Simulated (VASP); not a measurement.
Input of a VASP 6.6.1 run:

File INCAR:

```
SYSTEM = Al3As2
ALGO = Normal ; EDIFF = 1E-7
EDIFFG = -0.01 ; ENCUT = 500
GGA = PE ; GGA_COMPAT = .False.
IBRION = 2 ; ISIF = 3
ISMEAR = 0 ; LASPH = .True.
LCHARG = .False. ; LREAL = .False.
LWAVE = .False. ; NELM = 120
NELMIN = 4 ; NSW = 100
PREC = Accurate ; SIGMA = 0.1
```

The input KPOINTS:

```
k-points
0
Gamma
  6 6 6
  0 0 0
```

File POSCAR:

```
Al3As2
1.0
    6.1528384949      0.0000000000      0.0000000000
    0.0000000000      6.1528384949      0.0000000000
    0.0000000000      0.0000000000      6.1528384949
Al As
6 4
Direct
    0.0000000000      0.5000000000      0.5000000000
    0.0000000000      0.5000000000      0.0000000000
    0.5000000000      0.0000000000      0.5000000000
    0.0000000000      0.0000000000      0.5000000000
    0.5000000000      0.0000000000      0.0000000000
    0.5000000000      0.5000000000      0.0000000000
    0.2500000000      0.2500000000      0.2500000000
    0.2500000000      0.7500000000      0.7500000000
    0.7500000000      0.7500000000      0.2500000000
    0.7500000000      0.2500000000      0.7500000000
```

Potentials or basis: VASP PAW PBE potentials, release 64 (Al, As).

Launch:

```sh
$ cat potpaw_PBE.64/Al/POTCAR potpaw_PBE.64/As/POTCAR > POTCAR
$ mpirun -np 1 vasp_std > vasp.out
```

(1) Estimate the space group after relaxing (to 0.1 Å).

(2) What does it give for the relaxed volume?

(3) What does it give for the relaxed cell?

(4) What does it give for the band gap on the k mesh?

Results:

(1) Pn-3m (No. 224).

(2) 23.14 Å³/atom.

(3) a = 6.139 Å, b = 6.139 Å, c = 6.139 Å, α = 90.00°, β = 90.00°, γ = 90.00°.

(4) zero (bands 19 and 20 overlap by 1.63 eV).

Run time: the PBE cell relaxation behind this (10 atoms in its input) took 3.8 min (wall time) on one MPI rank of virtual AMD Turin. The host was shared with other jobs, which can slow a run.
